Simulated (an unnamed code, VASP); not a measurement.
**Cd3HgTe4: VASP beside the unnamed code**

```
Cd Te Hg
1.0
    -3.24643    3.24643    6.49323
     3.24643   -3.24643    6.49323
     3.24643    3.24643   -6.49323
Cd Te Hg
3 4 1
Direct
  0.75000 0.25000 0.50000
  0.50000 0.50000 0.00000
  0.25000 0.75000 0.50000
  0.12545 0.62364 0.00000
  0.87455 0.87455 0.49819
  0.62364 0.12545 0.00000
  0.37636 0.37636 0.50181
  0.00000 0.00000 0.00000
```

Alike in both runs: task single point; functional PBE; k mesh 4 × 4 × 4; no spin polarisation.

```csv
,VASP,unnamed code
version,VASP 6.6.1,unnamed code
potentials or method,"VASP PAW PBE potentials, release 64 (Cd, Te, Hg)","plane waves, PAW"
plane-wave cutoff (eV),520,420
occupations,"gaussian, width 0.01 eV",fixed
valence electrons in the cell,72,144
```

|  | VASP | unnamed code | unnamed code less VASP |
| --- | --- | --- | --- |
| gap on the k mesh at the Fermi level (eV) | 0.37 | 0.37 | +0.003 |
| pressure (GPa) | 2.6 | 2.5 | -0.11 |

VASP's potentials hold 72 valence electrons a cell and the unnamed code's 144, so a difference there can come from the potentials and not from the codes.

Spin-orbit coupling is off throughout.

How long it took:

- unnamed code: 14 s of wall time on 2 threads of an Arm Neoverse V1, started by `dft run input.yaml --threads 2 --pin off --max-ram 3686MiB --backend cpu --events-out ev --progress --plain --runs-dir out`.

Each time is that of a single run on a host shared with other jobs, which can slow it. A run may also have computed things that aren't shown. The unnamed code was a development build. These times show the scale of the cost.
